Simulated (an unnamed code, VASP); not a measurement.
## One calculation of ScGaTeSe2, two programs

```
Sc Ga Te Se
1.0
     4.42099    0.00000    0.00000
    -2.21049    3.82869    0.00000
     0.00000    0.00000    7.57602
Sc Ga Te Se
1 1 1 2
Cartesian
  2.2105 1.2762 4.6338
  0.0000 2.5525 2.7020
  0.0000 0.0000 0.1982
  0.0000 2.5525 5.5594
  2.2105 1.2762 2.0587
```

Change from the starting cell: species swapped into the NaLiZnS2 type (P3m1, No. 156).

Alike in both runs: task single point; functional PBE; k mesh 6 × 6 × 2; occupations gaussian, width 0.1 eV; no spin polarisation.

|  | VASP | unnamed code |
| --- | --- | --- |
| version | VASP 6.6.1 | unnamed code |
| potentials or method | VASP PAW PBE potentials, release 64 (Sc_sv, Ga_d, Te, Se) | scalar-relativistic, plane waves, PAW |
| plane-wave cutoff (eV) | 520 | 420 |
| valence electrons in the cell | 42 | 72 |

The unnamed code gave:

- gap on the k mesh at the Fermi level (eV): none
- pressure (GPa): 1.7
- traceless stress, the component that is largest in VASP (GPa): -0.26
- rms of the force components (eV/Å): 0.483

Problem. Estimate VASP's values.

Solution. gap on the k mesh at the Fermi level (eV): none; pressure (GPa): 1.8; traceless stress, the component that is largest in VASP (GPa): -0.26; rms of the force components (eV/Å): 0.485.

Atom by atom the forces differ by 0.011 eV/Å (rms over components). A gap of «none» marks a metal or a gap that the smearing closes. With one functional, cell and mesh, what is left measures potentials, basis and numerics. VASP's potentials hold 42 valence electrons a cell and the unnamed code's 72, so a difference there can come from the potentials and not from the codes.

The k mesh is coarse, so the values compare programs but aren't converged. Spin-orbit coupling is off throughout.

Cost of the runs:

|  | VASP | unnamed code |
| --- | --- | --- |
| wall time | not given | 7.3 s |
| run on | 1 core | 1 thread |
| processor | Intel Xeon 8259CL | Intel Xeon at 2.7 GHz |
| launch command | `mpirun -np 1 vasp_std > vasp.out` | `dft run input.yaml --threads 1 --pin off --max-ram 2560MiB --backend cpu --events-out ev --progress --plain --runs-dir out` |

Each time is that of a single run on a host shared with other jobs, which can slow it. A time includes anything else that the run computed. The unnamed code was a development build. These times show the scale of the cost.
